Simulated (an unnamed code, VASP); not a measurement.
Two plane-wave programs on Nb2N

```
Nb N
1.0
     3.05300    0.00000    0.00000
    -1.52650    2.64398    0.00000
     0.00000    0.00000   30.00000
Nb N
2 1
Direct
  0.33333 0.66667 0.53480
  0.66667 0.33333 0.46520
  0.00000 0.00000 0.50000
```

Alike in both runs: task single point; functional PBE; dispersion D3(BJ); k mesh 15 × 15 × 1; occupations gaussian, width 0.1 eV; no spin polarisation.

|  | VASP | unnamed code |
| --- | --- | --- |
| version | VASP 6.6.1 | unnamed code |
| potentials or method | VASP PAW PBE potentials, release 64 (Nb_sv, N), cutoff 520 eV | scalar-relativistic, plane waves, PAW |
| valence electrons in the cell | 31 | 31 |

```tsv
	VASP	unnamed code	unnamed code less VASP
gap on the k mesh at the Fermi level (eV)	none	none	-
rms of the force components (eV/Å)	1.571	1.581	+0.0101
work function, face that differs most (eV)	4.64	4.64	-0.005
```

Atom by atom the forces differ by 0.010 eV/Å (rms over components). A gap of «none» marks a metal or a gap that the smearing closes. The unnamed code's warnings: xc potential rough in thin density.

Time and hardware:

|  | VASP | unnamed code |
| --- | --- | --- |
| wall time | not given | 10 s |
| run on | 1 core | 1 thread |
| processor | Intel Xeon 8259CL | Arm Neoverse V2 |
| launch command | `mpirun -np 1 vasp_std > vasp.out` | `dft run input.yaml --threads 1 --pin off --max-ram 3072MiB --backend cpu --events-out ev --progress --plain --runs-dir out` |

Each time is that of a single run on a host shared with other jobs, which can slow it. A run may also have computed things that aren't shown. The unnamed code was a development build.
